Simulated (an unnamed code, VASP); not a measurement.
# Two plane-wave programs on W

File INCAR:

```
SYSTEM = W
ALGO     = Normal         ! electronic algorithm
EDIFF    = 1E-7           ! SCF threshold, eV
ENCUT    = 520            ! plane-wave cutoff, eV
ISIF     = 2              ! what is computed and relaxed
ISMEAR   = 0              ! smearing method
LASPH    = .TRUE.         ! aspherical terms in the spheres
LCHARG   = .FALSE.        ! write CHGCAR
LREAL    = .FALSE.        ! projectors in reciprocal space
LWAVE    = .FALSE.        ! write WAVECAR
NBANDS   = 13             ! bands
NELM     = 100            ! most SCF steps
PREC     = Accurate       ! precision mode
SIGMA    = 0.15           ! smearing width, eV
```

KPOINTS

```
k-points
0
G
  20 20 20
  0 0 0
```

The input POSCAR:

```
W
1.0
   -1.5837588126      1.5837588126      1.5837588126
    1.5837588126     -1.5837588126      1.5837588126
    1.5837588126      1.5837588126     -1.5837588126
W
1
Direct
    0.0000000000      0.0000000000      0.0000000000
```

Input for the unnamed code:

```yaml
crystal:
  lattice:
    - [-1.5837588126, 1.5837588126, 1.5837588126]
    - [1.5837588126, -1.5837588126, 1.5837588126]
    - [1.5837588126, 1.5837588126, -1.5837588126]
  atoms:
    - { symbol: W, position: [0.0, 0.0, 0.0] }
basis:
  ecutwfc: 420
kpoints:
  mp_grid: { grid: [20, 20, 20] }
hamiltonian:
  xc: lda
  pseudopotentials: { kind: paw, paw: { folder: soft_1 } }
scf:
  occupations: { method: gaussian, width: 0.15 }
output:
  forces: true
  stress: true
  eigenvalues: true
```

Change from the starting cell: equal engineering shear yz, xz and xy +0.0000, equal normal strain along x, y and z +0.0100.

Alike in both runs: task single point; functional LDA; k mesh 20 × 20 × 20; occupations gaussian, width 0.15 eV; no spin polarisation.

```csv
,VASP,unnamed code
version,VASP 6.6.1,unnamed code
potentials or method,"VASP PAW LDA potentials, release 64 (W_sv), cutoff 520 eV","scalar-relativistic, plane waves, PAW"
valence electrons in the cell,14,14
```

```tsv
	VASP	unnamed code	unnamed code less VASP
gap on the k mesh at the Fermi level (eV)	none	none	-
pressure (GPa)	-7.9	-9.6	-1.65
```

LDA's correlation is that of Perdew and Zunger in VASP and of Perdew and Wang (1992) in the unnamed code. A gap of «none» marks a metal or a gap that the smearing closes.

Spin-orbit coupling is off throughout.

Time and hardware:

|  | unnamed code | VASP |
| --- | --- | --- |
| wall time | 2.9 s | not given |
| run on | 1 thread | 1 core |
| processor | Arm Neoverse V1 | Intel Xeon Platinum 8375C (Ice Lake) |
| launch command | `dft run input.yaml --threads 1 --pin off --max-ram 2048MiB --backend cpu --events-out ev --progress --plain --runs-dir out` | `mpirun -np 1 vasp_std > vasp.out` |

Each time is that of a single run on a host shared with other jobs, which can slow it. A run may also have computed things that aren't shown. The unnamed code was a development build. These times show the scale of the cost.
